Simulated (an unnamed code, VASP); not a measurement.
**Two plane-wave programs on MgO**

Contents of INCAR:

```
PREC = Accurate
ENCUT = 840
EDIFF = 1E-6
ISMEAR = 0
SIGMA = 0.02
LREAL = F
LASPH = T
NELM = 120
ALGO = Normal
ISIF = 2
LWAVE = F
LCHARG = F
GGA = PE
IVDW = 12
NBANDS = 15
GGA_COMPAT = F
```

KPOINTS

```
Automatic mesh
0
Gamma
  10 10 10
```

Contents of POSCAR:

```
MgO
1.0
    0.0000000000      2.1246614091      2.1246614091
    2.1246614091      0.0000000000      2.1246614091
    2.1246614091      2.1246614091      0.0000000000
Mg O
1 1
Direct
    0.0000000000      0.0000000000      0.0000000000
    0.5000000000      0.5000000000      0.5000000000
```

Input for the unnamed code:

```yaml
crystal:
  lattice:
    - [0.0, 2.1246614091, 2.1246614091]
    - [2.1246614091, 0.0, 2.1246614091]
    - [2.1246614091, 2.1246614091, 0.0]
  atoms:
    - { symbol: Mg, position: [0.0, 0.0, 0.0] }
    - { symbol: O, position: [0.5, 0.5, 0.5] }
basis:
  ecutwfc: 420
kpoints:
  mp_grid: { grid: [10, 10, 10] }
hamiltonian:
  xc: pbe
  dispersion: d3bj
  pseudopotentials: { kind: paw }
scf:
  occupations: { method: gaussian, width: 0.02 }
output:
  forces: true
  stress: true
  eigenvalues: true
```

Alike in both runs: task single point; functional PBE; dispersion D3(BJ); k mesh 10 × 10 × 10; occupations gaussian, width 0.02 eV; no spin polarisation.

```csv
,VASP,unnamed code
version,VASP 6.6.1,unnamed code
potentials or method,"VASP PAW PBE potentials, release 64 (Mg_sv, O)","scalar-relativistic, plane waves, PAW"
plane-wave cutoff (eV),840,420
valence electrons in the cell,16,16
```

|  | VASP | unnamed code | unnamed code less VASP |
| --- | --- | --- | --- |
| gap on the k mesh at the Fermi level (eV) | 4.49 | 4.49 | +0.003 |
| least direct gap on the mesh (eV) | 4.49 | 4.49 | +0.003 |
| pressure (GPa) | -4.4 | -4.4 | -0.04 |

Run times:

- unnamed code: 0.24 s of wall time on 4 threads of an Intel Xeon 6975P-C (Granite Rapids), started by `dft run input.yaml --threads 4 --pin off --max-ram 10240MiB --backend cpu --events-out ev --progress --plain --runs-dir out`.

Each run was timed once on a host shared with other jobs, which can slow it. A run may also have computed things that aren't shown. The unnamed code was a development build. These times show the scale of the cost.
